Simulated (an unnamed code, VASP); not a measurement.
Rh in VASP and in the unnamed code

The input POSCAR:

```
Rh
1.0
    2.7309790400      0.0000000000      0.0000000000
   -1.3654895200      2.3650972300      0.0000000000
    0.0000000000      0.0000000000      4.4284890000
Rh
2
Direct
    0.6666666667      0.3333333333      0.7500000000
    0.3333333333      0.6666666667      0.2500000000
```

Contents of INCAR.step1:

```
SYSTEM = Rh
PREC     = Accurate       ! precision mode
ENCUT    = 550            ! plane-wave cutoff, eV
ISMEAR   = 1              ! smearing method
SIGMA    = 0.15           ! smearing width, eV
LREAL    = .FALSE.        ! projectors in reciprocal space
LASPH    = .TRUE.         ! aspherical terms in the spheres
NELM     = 120            ! most SCF steps
NBANDS   = 22             ! bands
GGA      = PE             ! functional
ALGO     = Normal         ! electronic algorithm
EDIFF    = 1E-5           ! SCF threshold, eV
LWAVE    = .TRUE.         ! write WAVECAR
LCHARG   = .FALSE.        ! write CHGCAR
GGA_COMPAT= .FALSE.
```

INCAR.step2

```
SYSTEM = Rh
PREC     = Accurate       ! precision mode
ENCUT    = 550            ! plane-wave cutoff, eV
EDIFF    = 1E-6           ! SCF threshold, eV
ISMEAR   = 1              ! smearing method
SIGMA    = 0.15           ! smearing width, eV
LREAL    = .FALSE.        ! projectors in reciprocal space
LASPH    = .TRUE.         ! aspherical terms in the spheres
NELM     = 120            ! most SCF steps
ALGO     = Normal         ! electronic algorithm
ISIF     = 2              ! what is computed and relaxed
LWAVE    = .FALSE.        ! write WAVECAR
LCHARG   = .TRUE.         ! write CHGCAR
METAGGA  = R2SCAN         ! meta-GGA
LMIXTAU  = .TRUE.       
LELF     = .TRUE.         ! ELF
LVHAR    = .TRUE.       
NBANDS   = 22             ! bands
ISTART   = 1            
GGA_COMPAT= .FALSE.
```

KPOINTS

```
regular mesh
0
G
  12 12 6
  0 0 0
```

Input for the unnamed code:

```yaml
crystal:
  lattice:
    - [2.73097904, 0.0, 0.0]
    - [-1.36548952, 2.36509723, 0.0]
    - [0.0, 0.0, 4.428489]
  atoms:
    - { symbol: Rh, position: [0.6666666666666666, 0.3333333333333333, 0.75] }
    - { symbol: Rh, position: [0.3333333333333333, 0.6666666666666666, 0.25] }
basis:
  ecutwfc: 612.25619053473
kpoints:
  mp_grid:
    grid: [12, 12, 6]
hamiltonian:
  xc: r2scan
scf:
  occupations:
    method: cold
    width: 0.15
output:
  forces: true
  stress: true
```

Alike in both runs: task single point; functional r2SCAN; k mesh 12 × 12 × 6; no spin polarisation.

|  | VASP | unnamed code |
| --- | --- | --- |
| version | VASP 6.6.1 | unnamed code |
| potentials or method | VASP PAW PBE potentials, release 64 (Rh_pv), cutoff 550 eV | plane waves, PAW |
| occupations | methfessel-paxton of order 1, width 0.15 eV | cold, width 0.15 eV |
| valence electrons in the cell | 30 | 34 |

```tsv
	VASP	unnamed code	unnamed code less VASP
pressure (GPa)	-8.9	-9.8	-0.89
traceless stress, the component that is largest in VASP (GPa)	0.25	0.07	-0.187
```

VASP's potentials were made for PBE, not for r2SCAN. VASP's potentials hold 30 valence electrons a cell and the unnamed code's 34, so a difference there can come from the potentials and not from the codes.
